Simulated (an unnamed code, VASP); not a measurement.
**Two plane-wave programs on VSi2**

```
CELL_PARAMETERS angstrom
4.49118 0.00000 0.00000
-2.24559 3.88948 0.00000
0.00000 0.00000 6.27881
ATOMIC_POSITIONS crystal
V 0.00000 0.50000 0.16667
V 0.50000 0.50000 0.83333
V 0.50000 0.00000 0.50000
Si 0.83662 0.67323 0.50000
Si 0.16338 0.83662 0.83333
Si 0.67323 0.83662 0.16667
Si 0.16338 0.32677 0.50000
Si 0.83662 0.16338 0.83333
Si 0.32677 0.16338 0.16667
```

Alike in both runs: functional LDA; k mesh 9 × 9 × 6; occupations gaussian, width 0.1 eV; no spin polarisation.

The unnamed code relaxed the structure, and its values are those at the end. VASP's run is a single point on that final structure, the one shown.

```csv
,VASP,unnamed code
version,VASP 6.6.1,unnamed code
potentials or method,"VASP PAW LDA potentials, release 64 (V_sv, Si), cutoff 520 eV","scalar-relativistic, plane waves, PAW"
valence electrons in the cell,63,63
```

The unnamed code gave:

| Property | Result |
| --- | --- |
| gap on the k mesh at the Fermi level (eV) | none |
| pressure (GPa) | 0.0 |

**Question.** Estimate VASP's values.

**Answer.** gap on the k mesh at the Fermi level (eV): none; pressure (GPa): 0.3.

LDA's correlation is that of Perdew and Zunger in VASP and of Perdew and Wang (1992) in the unnamed code. A gap of «none» marks a metal or a gap that the smearing closes.

Time and hardware:

|  | unnamed code | VASP |
| --- | --- | --- |
| wall time | 21 s | not given |
| run on | 4 threads | 1 core |
| processor | Intel Xeon Platinum 8124M (Skylake/Cascade Lake) | Intel Xeon Platinum 8488C (Sapphire Rapids) |
| launch command | `dft run input.yaml --threads 4 --pin off --max-ram 10240MiB --backend cpu --events-out ev --progress --plain --runs-dir out` | `mpirun -np 1 vasp_std > vasp.out` |

Each time is that of a single run on a shared host, so it is rough. The unnamed code's time covers its whole relaxation, of 5 steps. The unnamed code was a development build.
